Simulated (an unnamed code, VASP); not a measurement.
**NiOsC4N4 in VASP and in the unnamed code**

File INCAR:

```
SYSTEM = NiOsC4N4
PREC = Accurate ; ENCUT = 600
EDIFF = 1E-6 ; ISMEAR = 0
SIGMA = 0.01 ; LREAL = .FALSE.
LASPH = .TRUE. ; NELM = 60
ALGO = Normal ; ISIF = 3
LWAVE = .FALSE. ; LCHARG = .FALSE.
GGA = PE ; IBRION = 2
NSW = 100 ; EDIFFG = -0.01
```

File KPOINTS:

```
Automatic mesh
0
G
  6 6 6
  0 0 0
```

Contents of POSCAR:

```
NiOsC4N4
1.0
    5.7399841632      0.0000000000      0.0000000000
    0.0000000000      5.7399841632      0.0000000000
    0.0000000000      0.0000000000      5.7399841632
Ni Os C N
1 1 4 4
Direct
    0.5000000000      0.5000000000      0.5000000000
    0.0000000000      0.0000000000      0.0000000000
    0.1931408374      0.1931408374      0.1931408374
    0.1931408374      0.8068591626      0.8068591626
    0.8068591626      0.1931408374      0.8068591626
    0.8068591626      0.8068591626      0.1931408374
    0.3125129146      0.3125129146      0.3125129146
    0.3125129146      0.6874870854      0.6874870854
    0.6874870854      0.3125129146      0.6874870854
    0.6874870854      0.6874870854      0.3125129146
```

Input for the unnamed code:

```yaml
crystal:
  lattice:
    - [5.7399841632, 0.0, 0.0]
    - [0.0, 5.7399841632, 0.0]
    - [0.0, 0.0, 5.7399841632]
  atoms:
    - { symbol: Ni, position: [0.5, 0.5, 0.5] }
    - { symbol: Os, position: [0.0, 0.0, 0.0] }
    - { symbol: C, position: [0.1931408374, 0.1931408374, 0.1931408374] }
    - { symbol: C, position: [0.1931408374, 0.8068591626, 0.8068591626] }
    - { symbol: C, position: [0.8068591626, 0.1931408374, 0.8068591626] }
    - { symbol: C, position: [0.8068591626, 0.8068591626, 0.1931408374] }
    - { symbol: "N", position: [0.3125129146, 0.3125129146, 0.3125129146] }
    - { symbol: "N", position: [0.3125129146, 0.6874870854, 0.6874870854] }
    - { symbol: "N", position: [0.6874870854, 0.3125129146, 0.6874870854] }
    - { symbol: "N", position: [0.6874870854, 0.6874870854, 0.3125129146] }
basis:
  ecutwfc: 420
kpoints:
  mp_grid: { grid: [6, 6, 6] }
hamiltonian:
  xc: pbe
scf:
  occupations: { method: gaussian, width: 0.01 }
output:
  forces: true
  stress: true
  eigenvalues: true
  write_density: true
  write_potential: true
  elf: true
  volumetric_format: npy
relax:
  adjacent_minimum: "off"
  f_tol: 0.01
  max_steps: 80
  cell: { stress_tol: 0.05 }
```

Alike in both runs: task relaxation of cell and atoms; functional PBE; k mesh 6 × 6 × 6; occupations gaussian, width 0.01 eV; no spin polarisation.

|  | VASP | unnamed code |
| --- | --- | --- |
| version | VASP 6.6.1 | unnamed code |
| potentials or method | VASP PAW PBE potentials, release 64 (Ni, Os, C, N) | scalar-relativistic, plane waves, PAW |
| plane-wave cutoff (eV) | 600 | 420 |
| valence electrons in the cell | 54 | 70 |

```tsv
	VASP	unnamed code	unnamed code less VASP
gap on the k mesh at the Fermi level, each at its own relaxed structure (eV)	0.27	0.27	+0.003
relaxed volume (Å³/atom)	18.95	18.86	-0.092
relaxed length of the cell vector where the two differ most in proportion (Å)	5.744	5.734	-0.0093
```

VASP's potentials hold 54 valence electrons a cell and the unnamed code's 70, so a difference there can come from the potentials and not from the codes.

Spin-orbit coupling is off throughout. Noted on VASP's run: the standard files for N, O and F lose accuracy on very short bonds.

Cost of the runs:

|  | VASP | unnamed code |
| --- | --- | --- |
| wall time | not given | 157 s |
| run on | 1 core | 1 thread |
| processor | Intel Xeon 8259CL | Arm Neoverse N1 |
| launch command | `mpirun -np 1 vasp_std > vasp.out` | `dft run input.yaml --threads 1 --pin off --max-ram 2560MiB --backend cpu --events-out ev --progress --plain --runs-dir out` |

Each run was timed once on a shared host, so it is rough. The unnamed code's time covers its whole relaxation, of 4 steps. The unnamed code was a development build.
